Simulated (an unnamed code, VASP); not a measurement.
## Two plane-wave programs on CdSe

The input POSCAR:

```
CdSe
1.0
    0.0000000000      3.0906047130      3.0906047130
    3.0906047130      0.0000000000      3.0906047130
    3.0906047130      3.0906047130      0.0000000000
Cd Se
1 1
Direct
    0.0000000000      0.0000000000      0.0000000000
    0.2500000000      0.2500000000      0.2500000000
```

File INCAR.step1:

```
PREC = Accurate ; ENCUT = 520
ISMEAR = -1 ; SIGMA = 0.05
LREAL = F ; LASPH = T
NELM = 60 ; NBANDS = 16
GGA = PE ; ALGO = Normal
EDIFF = 1E-4 ; LWAVE = T
LCHARG = F
```

Contents of INCAR.step2:

```
PREC = Accurate ; ENCUT = 520
EDIFF = 1E-6 ; ISMEAR = -1
SIGMA = 0.05 ; LREAL = F
LASPH = T ; NELM = 60
ALGO = Normal ; ISIF = 2
LWAVE = F ; LCHARG = T
METAGGA = R2SCAN ; LMIXTAU = T
LUSE_VDW = T ; IVDW_NL = 2
BPARAM = 11.95 ; CPARAM = 0.0093
LELF = T ; LVHAR = T
NBANDS = 16 ; ISTART = 1
```

Contents of KPOINTS:

```
Automatic mesh
0
Gamma
  8 8 8
```

File input.yaml:

```yaml
crystal:
  lattice:
    - [0.0, 3.090604713, 3.090604713]
    - [3.090604713, 0.0, 3.090604713]
    - [3.090604713, 3.090604713, 0.0]
  atoms:
    - { symbol: Cd, position: [0.0, 0.0, 0.0] }
    - { symbol: Se, position: [0.25, 0.25, 0.25] }
hamiltonian:
  xc: r2scan
  pseudopotentials: { kind: paw }
  dispersion: rvv10
kpoints:
  mp_grid: { grid: [8, 8, 8] }
scf:
  occupations: { method: fermi_dirac, width: 0.05 }
output:
  forces: true
  stress: true
  eigenvalues: true
```

Alike in both runs: task single point; functional r2SCAN; dispersion rVV10; k mesh 8 × 8 × 8; occupations fermi-dirac, width 0.05 eV; no spin polarisation.

```csv
,VASP,unnamed code
version,VASP 6.6.1,unnamed code
potentials or method,"VASP PAW PBE potentials, release 64 (Cd, Se)",unnamed-code PAW
plane-wave cutoff (eV),520,500
valence electrons in the cell,18,36
```

The unnamed code gave:

- gap on the k mesh at the Fermi level (eV): 0.94
- least direct gap on the mesh (eV): 0.94
- pressure (GPa): -1.9

Problem. What did VASP give for the same quantities?

Solution. gap on the k mesh at the Fermi level (eV): 0.92; least direct gap on the mesh (eV): 0.92; pressure (GPa): -1.6.

VASP's potentials were made for PBE, not for r2SCAN. VASP's potentials hold 18 valence electrons a cell and the unnamed code's 36, so a difference there can come from the potentials and not from the codes.

How long it took:

|  | VASP | unnamed code |
| --- | --- | --- |
| wall time | not given | 3.4 s |
| run on | 1 core | 2 threads |
| processor | Intel Xeon 8259CL | Intel Xeon 6975P-C (Granite Rapids) |
| launch command | `mpirun -np 1 vasp_std > vasp.out` | `dft run input.yaml --threads 2 --pin off --max-ram 5120MiB --backend cpu --events-out ev --progress --plain --runs-dir out` |

Each time is that of a single run on a host shared with other jobs, which can slow it. A run may also have computed things that aren't shown. The unnamed code was a development build.
